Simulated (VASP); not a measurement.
# Ta (Im-3m) in VASP: further runs

The runs below take Ta through electric field gradients, with r2SCAN, LDA.

Everything below comes from runs of VASP 6.6.1. Logs are shortened: lines on timing, memory, paths and dates and some standing lists are left out, and cuts for length are marked.

### 1 The cell of the first run

The structure is cubic, space group Im-3m (No. 229). The conventional cell has a = 3.353 Å, b = 3.353 Å, c = 3.353 Å, α = 90.00°, β = 90.00°, γ = 90.00°. Ta (site symmetry m-3m) has 14 Ta at 2.90 to 3.35 Å within 3.8 Å.

### 2 Electric field gradients, r2SCAN (18.86 Å³/atom)

The input, POSCAR:

```
Ta
1.0
   -1.6767056702      1.6767056702      1.6767056702
    1.6767056702     -1.6767056702      1.6767056702
    1.6767056702      1.6767056702     -1.6767056702
Ta
1
Direct
    0.0000000000      0.0000000000      0.0000000000
```

The input, INCAR.step1:

```
SYSTEM = Ta
PREC = Accurate
ENCUT = 440
ISMEAR = -1
SIGMA = 0.05
LREAL = .False.
LASPH = .True.
NELM = 120
NBANDS = 12
GGA = PE
ALGO = Normal
EDIFF = 1E-5
LWAVE = .True.
LCHARG = .False.
GGA_COMPAT = .False.
```

The input, INCAR.step2:

```
SYSTEM = Ta
PREC = Accurate
ENCUT = 440
EDIFF = 1E-8
ISMEAR = -1
SIGMA = 0.05
LREAL = .False.
LASPH = .True.
NELM = 120
ALGO = Normal
ISIF = 2
LWAVE = .False.
LCHARG = .False.
METAGGA = R2SCAN
LMIXTAU = .True.
LEFG = .True.
NBANDS = 12
ISTART = 1
GGA_COMPAT = .False.
```

The input, KPOINTS:

```
regular mesh
0
Gamma
  14 14 14
  0 0 0
```

Potentials or basis: VASP PAW PBE potentials, release 64 (Ta_pv).

On the command line:

```bash
$ cat potpaw_PBE.64/Ta_pv/POTCAR > POTCAR
$ cp INCAR.step1 INCAR
$ mpirun -np 1 vasp_std > vasp.out
$ cp INCAR.step2 INCAR
$ mpirun -np 1 vasp_std > vasp.out
```

OUTCAR:

```text
SYSTEM = Ta
   PREC = Accurate
   ENCUT = 440
   EDIFF = 1E-8
   ISMEAR = -1
   LREAL = .False.
   LASPH = .True.
   NELM = 120
   ISIF = 2
   METAGGA = R2SCAN
   ISTART = 1

 ion  position               nearest neighbor table
   1  0.000  0.000  0.000-

  LATTYP: Found a body centered cubic cell.
 ALAT       =     3.3534113404

  Lattice vectors:

 A1 = (  -1.6767056702,   1.6767056702,   1.6767056702)
 A2 = (   1.6767056702,  -1.6767056702,   1.6767056702)
 A3 = (   1.6767056702,   1.6767056702,  -1.6767056702)

Analysis of symmetry for initial positions (statically):
=====================================================================
 Subroutine PRICEL returns:
 Original cell was already a primitive cell.

 Routine SETGRP: Setting up the symmetry group for a
 body centered cubic supercell.

 Subroutine GETGRP returns: Found 48 space group operations
 (whereof 48 operations were pure point group operations)
 out of a pool of 48 trial point group operations.

The static configuration has the point symmetry O_h .

Analysis of symmetry for dynamics (positions and initial velocities):
=====================================================================
 Subroutine PRICEL returns:
 Original cell was already a primitive cell.

 Routine SETGRP: Setting up the symmetry group for a
 body centered cubic supercell.

 Subroutine GETGRP returns: Found 48 space group operations
 (whereof 48 operations were pure point group operations)
 out of a pool of 48 trial point group operations.

The dynamic configuration has the point symmetry O_h .

 Subroutine INISYM returns: Found 48 space group operations
 (whereof 48 operations are pure point group operations),
 and found     1 'primitive' translations

----------------------------------------------------------------------------------------

                                     Primitive cell

  volume of cell :      18.8552

  direct lattice vectors                    reciprocal lattice vectors
    -1.676705670  1.676705670  1.676705670     0.000000000  0.298203799  0.298203799
     1.676705670 -1.676705670  1.676705670     0.298203799  0.000000000  0.298203799
     1.676705670  1.676705670 -1.676705670     0.298203799  0.298203799  0.000000000

  length of vectors
     2.904139410  2.904139410  2.904139410     0.421723856  0.421723856  0.421723856

  position of ions in fractional coordinates (direct lattice)
     0.000000000  0.000000000  0.000000000

  ion indices of the primitive-cell ions
   primitive index   ion index
                 1           1

----------------------------------------------------------------------------------------

 KPOINTS: regular mesh

Automatic generation of k-mesh.
 Grid dimensions read from file:
 generate k-points for:   14   14   14

 Generating k-lattice:

  Cartesian coordinates                     Fractional coordinates (reciprocal lattice)
     0.000000000  0.021300271  0.021300271     0.071428571  0.000000000  0.000000000
     0.021300271  0.000000000  0.021300271     0.000000000  0.071428571  0.000000000
     0.021300271  0.021300271  0.000000000     0.000000000  0.000000000  0.071428571

  Length of vectors
     0.030123133  0.030123133  0.030123133

  Shift w.r.t. Gamma in fractional coordinates (k-lattice)
     0.000000000  0.000000000  0.000000000

 Subroutine IBZKPT returns following result:
 ===========================================

 Found    104 irreducible k-points:

 Following reciprocal coordinates:
            Coordinates               Weight
  0.000000  0.000000  0.000000      1.000000
  0.071429  0.000000  0.000000     12.000000
  0.142857  0.000000  0.000000     12.000000
  0.214286  0.000000  0.000000     12.000000
  0.285714  0.000000  0.000000     12.000000
  0.357143  0.000000  0.000000     12.000000
[... 16 lines left out ...]
  0.285714  0.285714  0.000000     24.000000
  0.357143  0.285714  0.000000     24.000000
 [... further k-points ...]
   k-points           NKPTS =    104   k-points in BZ     NKDIM =    104   number of bands    NBANDS=     12
   number of dos      NEDOS =    301   number of ions     NIONS =      1
   total plane-waves  NPLWV =   8000
   dimension x,y,z NGX =    20 NGY =   20 NGZ =   20
   dimension x,y,z NGXF=    40 NGYF=   40 NGZF=   40
   ions per type =               1
   NGX,Y,Z   is equivalent  to a cutoff of  11.45, 11.45, 11.45 a.u.
   NGXF,Y,Z  is equivalent  to a cutoff of  22.90, 22.90, 22.90 a.u.
 SYSTEM =  Ta
   PREC   = accura    normal or accurate (medium, high low for compatibility)
   ISTART =      1    job   : 0-new  1-cont  2-samecut
   ICHARG =      0    charge: 1-file 2-atom 10-const
   ISPIN  =      1    spin polarized calculation?
   LNONCOLLINEAR =      F non collinear calculations
   LSORBIT =      F    spin-orbit coupling
   LASPH  =      T    aspherical Exc in radial PAW
   ENCUT  =  440.0 eV  32.34 Ry    5.69 a.u.   4.97  4.97  4.97*2*pi/ulx,y,z
   NELM   =    120;   NELMIN=  2; NELMDL=  0     # of ELM steps
   EDIFF  = 0.1E-07   stopping-criterion for ELM
   LREAL  =      F    real-space projection
   EDIFFG = 0.1E-06   stopping-criterion for IOM
   NSW    =      0    number of steps for IOM
   IBRION =     -1    ionic relax: 0-MD 1-quasi-New 2-CG
   NFREE  =      0    steps in history (QN), initial steepest desc. (CG)
   ISIF   =      2    stress and relaxation
   ISYM   =      2    0-nonsym 1-usesym 2-fastsym
   POTIM  = 0.5000    time-step for ionic-motion
   TEBEG  =    0.0;   TEEND  =   0.0 temperature during run
   PSTRESS=    0.0 pullay stress
   NELECT =      11.0000    total number of electrons
   NUPDOWN=      -1.0000    fix difference up-down
   EMIN   =  10.00;   EMAX   =-10.00  energy-range for DOS
   EFERMI =   0.00;   METHOD = LEGACY
   ISMEAR =    -1;   SIGMA  =   0.05  broadening in eV -4-tet -1-fermi 0-gaus
   EFERMI_NEDOS =   21; number of points for ismear=-14 and -15
   IALGO  =     38    algorithm
   IMIX   =      4    mixing-type and parameters
     AMIX     =   0.40;   BMIX     =  1.00
     AMIX_MAG =   1.60;   BMIX_MAG =  1.00
  volume/ion in A,a.u.               =      18.86       127.24
  Fermi-wavevector in a.u.,A,eV,Ry     =   1.367925  2.585003 25.459471  1.871218
  Thomas-Fermi vector in A             =   2.493934
   LORBIT       =      0    0 simple, 1 ext, 2 COOP (PROOUT), +10 PAW based schemes
   METAGGA = R2SCAN    functional components
   LHFCALC =     F    Hartree Fock is set to
   AEXX    =    0.0000 exact exchange contribution
   IVDW    =     0    specifies the selected vdW correction
   LEPSILON=     F    determine dielectric tensor
   LRPA    =     F    only Hartree local field effects (RPA)
 non-spin polarized calculation
  energy-cutoff  :      440.00
  volume of cell :       18.86
 maximum number of plane-waves:       410
   NGX =  9   NGY =  9   NGZ =  9

 number of electron      10.9999996 magnetization

 Free energy of the ion-electron system (eV)
  ---------------------------------------------------
  ext. energy  EPLUGINS =         0.00000000
  ---------------------------------------------------
  free energy    TOTEN  =       -48.57021312 eV

  energy without entropy =      -48.56056871  energy(sigma->0) =      -48.56539091

 E-fermi :   4.9923     XC(G=0): -13.5065

 val. band max:        4.9744228949   @ k =  -0.3571   0.4286   0.1429
 cond. band min:       5.0132397306   @ k =   0.1429   0.0714  -0.0000
 fundamental gap:      0.0388168356
 Fermi energy:         4.9922708681

 k-point     1 :       0.0000    0.0000    0.0000
  band No.  band energies     occupation
      1     -29.4434      2.00000
      2     -29.4434      2.00000
      3     -29.4434      2.00000
      4      -3.1886      2.00000
      5       5.8016      0.00000
      6       5.8016      0.00000
      7       5.8016      0.00000
      8       9.1331      0.00000
      9       9.1331      0.00000
     10      16.8783      0.00000
     11      20.5193      0.00000
     12      20.5193      0.00000

 k-point     2 :       0.0714    0.0000    0.0000
  band No.  band energies     occupation
      1     -29.5002      2.00000
      2     -29.4609      2.00000
      3     -29.4436      2.00000
      4      -2.9637      2.00000
      5       5.6552      0.00000
      6       5.7540      0.00000
      7       6.0193      0.00000
      8       8.9045      0.00000
      9       9.1330      0.00000
     10      16.8781      0.00000
     11      20.7128      0.00000
     12      20.9161      0.00000

 k-point     3 :       0.1429    0.0000    0.0000
  band No.  band energies     occupation
      1     -29.6569      2.00000
      2     -29.5097      2.00000
      3     -29.4443      2.00000
      4      -2.3248      2.00000
      5       5.2719      0.00743
      6       5.5384      0.00004
      7       6.6614      0.00000
      8       8.5258      0.00000
      9       9.1522      0.00000
     10      16.8777      0.00000
     11      21.0971      0.00000
     12      22.0441      0.00000
[... 286 lines left out ...]
 k-point    23 :       0.2857    0.2857    0.0000
  band No.  band energies     occupation
      1     -30.2990      2.00000
      2     -30.0158      2.00000
      3     -29.5697      2.00000
      4       2.2849      2.00000
      5       3.5459      2.00000
      6       4.3007      2.00000
      7       9.0505      0.00000
      8       9.8235      0.00000
      9      14.6438      0.00000
     10      14.8755      0.00000
     11      16.8842      0.00000
     12      18.6648      0.00000

 k-point    24 :       0.3571    0.2857    0.0000
  band No.  band energies     occupation
      1     -30.2580      2.00000
      2     -30.0951      2.00000
      3     -29.5754      2.00000
      4       2.4564      2.00000
      5       3.6777      2.00000
      6       4.1530      2.00000
      7       9.2772      0.00000
      8       9.8235      0.00000
      9      14.0108      0.00000
     10      15.8640      0.00000
     11      16.8829      0.00000
     12      17.6863      0.00000

 [... further k-points ...]

------------------------ aborting loop because EDIFF is reached ----------------------------------------

  FORCE on cell =-STRESS in cart. coord.  units (eV):
  Direction    XX          YY          ZZ          XY          YZ          ZX
  --------------------------------------------------------------------------------------
  -------------------------------------------------------------------------------------
  Total       -0.9463288     -0.9463288     -0.9463288      0.0000000     -0.0000000      0.0000000
  in kB      -80.4122389    -80.4122389    -80.4122389      0.0000000     -0.0000000      0.0000000
  external PRESSURE =     -80.4122389 kB  Pullay stress =       0.0000000 kB

 VOLUME and BASIS-vectors are now :
 -----------------------------------------------------------------------------
  energy-cutoff  :      440.00
  volume of cell :       18.86
      direct lattice vectors                 reciprocal lattice vectors
    -1.676705670  1.676705670  1.676705670     0.000000000  0.298203799  0.298203799
     1.676705670 -1.676705670  1.676705670     0.298203799  0.000000000  0.298203799
     1.676705670  1.676705670 -1.676705670     0.298203799  0.298203799  0.000000000

 POSITION                                       TOTAL-FORCE (eV/Angst)
 -----------------------------------------------------------------------------------
      0.00000      0.00000      0.00000         0.000000      0.000000      0.000000
 -----------------------------------------------------------------------------------
    total drift:                                0.000000     -0.000000      0.000000

  FREE ENERGIE OF THE ION-ELECTRON SYSTEM (eV)
  ---------------------------------------------------
  free  energy   TOTEN  =       -48.5702131167 eV

  energy  without entropy=      -48.5605687052  energy(sigma->0) =      -48.56539091

 Electric field gradients (V/A^2)
---------------------------------------------------------------------
 ion       V_xx      V_yy      V_zz      V_xy      V_xz      V_yz
---------------------------------------------------------------------
   1       0.000    -0.000    -0.000    -0.001    -0.001    -0.001
---------------------------------------------------------------------

 Electric field gradients after diagonalization (V/A^2)
 (convention: |V_zz| > |V_xx| > |V_yy|)
----------------------------------------------------------------------
 ion       V_xx      V_yy      V_zz     asymmetry (V_yy - V_xx)/ V_zz
----------------------------------------------------------------------
   1       0.001     0.001    -0.002       0.000
----------------------------------------------------------------------

           NMR quadrupolar parameters

 Cq : quadrupolar parameter    Cq=e*Q*V_zz/h
 eta: asymmetry parameters     (V_yy - V_xx)/ V_zz
 Q  : nuclear electric quadrupole moment in mb (millibarn)
----------------------------------------------------------------------
 ion       Cq(MHz)       eta       Q (mb)
----------------------------------------------------------------------
   1      -0.000       0.000       1.000
----------------------------------------------------------------------
```

It took 83 s on 1 thread of Intel Xeon (Emerald Rapids), shared host; peak memory 0.14 GiB.

What came out:

| Property | Result |
| --- | --- |
| Free energy | -48.5702 eV |
| Pressure | -8.0 GPa |
| Band gap on the k mesh | zero (an odd number of electrons rules out a gap without spin polarisation) |
| Largest electric field gradient by atom | under 0.05 V/Å² on every atom |

Levels at points of the mesh, in eV from the Fermi level:
```
           k point  band 1  band 2  band 3  band 4  band 5  band 6  band 7  band 8  band 9  band 10
(0.00, 0.00, 0.00)  -34.44  -34.44  -34.44   -8.18    0.81    0.81    0.81    4.14    4.14    11.89
(0.50, 0.00, 0.00)  -35.50  -34.78  -34.44   -4.38   -1.46    1.23    3.98    5.00    7.62    11.56
(0.50, 0.50, 0.50)  -35.18  -35.18  -35.18   -3.69   -3.69    6.71    6.71    6.71    8.56     8.56
```

Caveat: the cell stands under tension; the PAW data sets were made with another functional, which shifts forces and pressure a little; spin-orbit coupling is left out, which moves the levels of the heavy elements.

### 3 Electric field gradients, LDA, non-collinear spin, zero start, spin-orbit coupling

This run uses another cell than the first one, of 18.13 Å³/atom.

The input, INCAR:

```
SYSTEM = Ta
  PREC = Accurate
  ENCUT = 400
  EDIFF = 1E-8
  ISMEAR = -1
  SIGMA = 0.05
  LREAL = .False.
  LASPH = .True.
  NELM = 200
  ALGO = Normal
  ISIF = 2
  LWAVE = .False.
  LCHARG = .False.
  MAGMOM = 0 0 0
  LORBIT = 11
  LSORBIT = .True.
  GGA_COMPAT = .False.
  LORBMOM = .True.
  LMAXMIX = 4
  LEFG = .True.
  NBANDS = 22
```

KPOINTS is that of step 2.

The input, POSCAR:

```
Ta
1.0
   -1.6549278069      1.6549278069      1.6549278069
    1.6549278069     -1.6549278069      1.6549278069
    1.6549278069      1.6549278069     -1.6549278069
Ta
1
Direct
    0.0000000000      0.0000000000      0.0000000000
```

Potentials or basis: VASP PAW LDA potentials, release 64 (Ta_pv).

On the command line:

```bash
$ cat potpaw_LDA.64/Ta_pv/POTCAR > POTCAR
$ mpirun -np 1 vasp_ncl > vasp.out
```

OUTCAR:

```text
SYSTEM = Ta
   PREC = Accurate
   ENCUT = 400
   EDIFF = 1E-8
   ISMEAR = -1
   LREAL = .False.
   LASPH = .True.
   NELM = 200
   ISIF = 2
   LORBIT = 11
   LSORBIT = .True.

 ion  position               nearest neighbor table
   1  0.000  0.000  0.000-

  LATTYP: Found a body centered cubic cell.
 ALAT       =     3.3098556138

  Lattice vectors:

 A1 = (  -1.6549278069,   1.6549278069,   1.6549278069)
 A2 = (   1.6549278069,  -1.6549278069,   1.6549278069)
 A3 = (   1.6549278069,   1.6549278069,  -1.6549278069)

Analysis of symmetry for initial positions (statically):
=====================================================================
 Subroutine PRICEL returns:
 Original cell was already a primitive cell.

 Routine SETGRP: Setting up the symmetry group for a
 body centered cubic supercell.

 Subroutine GETGRP returns: Found 48 space group operations
 (whereof 48 operations were pure point group operations)
 out of a pool of 48 trial point group operations.

The static configuration has the point symmetry O_h .

Analysis of symmetry for dynamics (positions and initial velocities):
=====================================================================
 Subroutine PRICEL returns:
 Original cell was already a primitive cell.

 Routine SETGRP: Setting up the symmetry group for a
 body centered cubic supercell.

 Subroutine GETGRP returns: Found 48 space group operations
[... 832 lines left out ...]

 orbital moment (x)

 # of ion     p       d       tot
 ----------------------------------------
  1         0.000   0.000   0.000
 ----------------------------------------
            0.000   0.000   0.000

 orbital moment (y)

 # of ion     p       d       tot
 ----------------------------------------
  1         0.000   0.000   0.000
 ----------------------------------------
            0.000   0.000   0.000

 orbital moment (z)

 # of ion     p       d       tot
 ----------------------------------------
  1         0.000   0.000   0.000
 ----------------------------------------
            0.000   0.000   0.000

 Spin-Orbit-Coupling matrix elements

 Ion:    1  E_soc:     -1.4436579
 l=   1
     0.0000000    -0.2187003    -0.2187003
    -0.2187003     0.0000000    -0.2187003
    -0.2187003    -0.2187003     0.0000000
 l=   2
     0.0000000    -0.0055381     0.0000000    -0.0055381    -0.0163712
    -0.0055381     0.0000000    -0.0122784    -0.0055381    -0.0040928
     0.0000000    -0.0122784     0.0000000    -0.0122784     0.0000000
    -0.0055381    -0.0055381    -0.0122784     0.0000000    -0.0040928
    -0.0163712    -0.0040928     0.0000000    -0.0040928     0.0000000
 l=   3
     0.0000000     0.0000000     0.0000000     0.0000000     0.0000000     0.0000000     0.0000000
     0.0000000     0.0000000     0.0000000     0.0000000     0.0000000     0.0000000     0.0000000
     0.0000000     0.0000000     0.0000000     0.0000000     0.0000000     0.0000000     0.0000000
     0.0000000     0.0000000     0.0000000     0.0000000     0.0000000     0.0000000     0.0000000
     0.0000000     0.0000000     0.0000000     0.0000000     0.0000000     0.0000000     0.0000000
     0.0000000     0.0000000     0.0000000     0.0000000     0.0000000     0.0000000     0.0000000
     0.0000000     0.0000000     0.0000000     0.0000000     0.0000000     0.0000000     0.0000000

 total charge

# of ion       s       p       d       tot
------------------------------------------
    1        0.369   6.159   2.425   8.954

 magnetization (x)

# of ion       s       p       d       tot
------------------------------------------
    1        0.000  -0.000   0.000  -0.000

 magnetization (y)

# of ion       s       p       d       tot
------------------------------------------
    1        0.000   0.000  -0.000  -0.000

 magnetization (z)

# of ion       s       p       d       tot
------------------------------------------
    1        0.000   0.000  -0.000  -0.000
```

stdout:

```text
POSCAR found type information on POSCAR Ta
 POSCAR found :  1 types and       1 ions
 scaLAPACK will be used
 LDA part: xc-table for (Slater(with rela. corr.)+CA(PZ))
 , standard interpolation
 POSCAR, INCAR and KPOINTS ok, starting setup
 FFT: planning ... GRIDC
 FFT: planning ... GRID_SOFT
 FFT: planning ... GRID
 WAVECAR not read
 entering main loop
ion   1
```

Run time: 76 s. Hardware: 1 thread of Intel Xeon 8481C, shared host; peak memory 0.17 GiB.

Results:

| Quantity | Value |
| --- | --- |
| Free energy | -13.5410 eV |
| Pressure | -9.5 GPa |
| Net moment | 0.00 μB per cell |
| Largest electric field gradient by atom | under 0.05 V/Å² on every atom |
| Valence electrons inside the program's atomic spheres | Ta 8.95 |

Moments on the atoms (μB; x, y, z):
```
Ta  0.00 0.00 0.00
```

Caveat: the cell stands under tension.

The gap in the log of VASP goes by the Fermi energy; the results here count the filled bands.